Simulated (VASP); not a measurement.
Runs of VASP 6.6.1 on Li2O. The structure is that of space group Fm-3m (No. 225), or close to it. The cells are those of the table. 

```csv
task,cell,k mesh,smearing,gap on the mesh (eV),pressure (GPa),relaxed volume (Å³/atom)
relaxation of cell and atoms,"relaxed from a = 3.277 Å, angles 60.0°, 3 atoms",8 × 8 × 8,gaussian 0.02 eV,4.98,0.0,8.21
relaxation of cell and atoms,"relaxed from a = 3.897 Å, angles 60.0°, 3 atoms",6 × 6 × 6,gaussian 0.1 eV,4.98,0.2,(a)
single point,"a = 3.277 Å, angles 60.0°, 3 atoms",6 × 6 × 6,gaussian 0.1 eV,4.96,(b),-
single point,"a = 3.272 Å, angles 60.0°, 3 atoms",8 × 8 × 8,gaussian 0.02 eV,4.97,-0.4,-
```

Alike in all rows: level PBE; potentials or basis VASP PAW PBE potentials, release 64 (Li_sv, O); no spin polarisation; cutoff (eV) 750.

Q: Fill in the values left out.

A: (a) 8.23; (b) -0.8.

Caveats: the volume moved by over 15 % at a fixed basis, so the end points are rough (some runs).

A k mesh can miss the band edges.

Wall time of the runs with 3 atoms in the input: PBE single point (2 runs), 34 to 35 s each; PBE cell relaxation (2 runs), 1.9 to 3.6 min each. They ran on one MPI rank of Intel Xeon 8259CL. The times give a sense of scale, and aren't a controlled comparison. The hosts were shared with other jobs, which can slow a run.
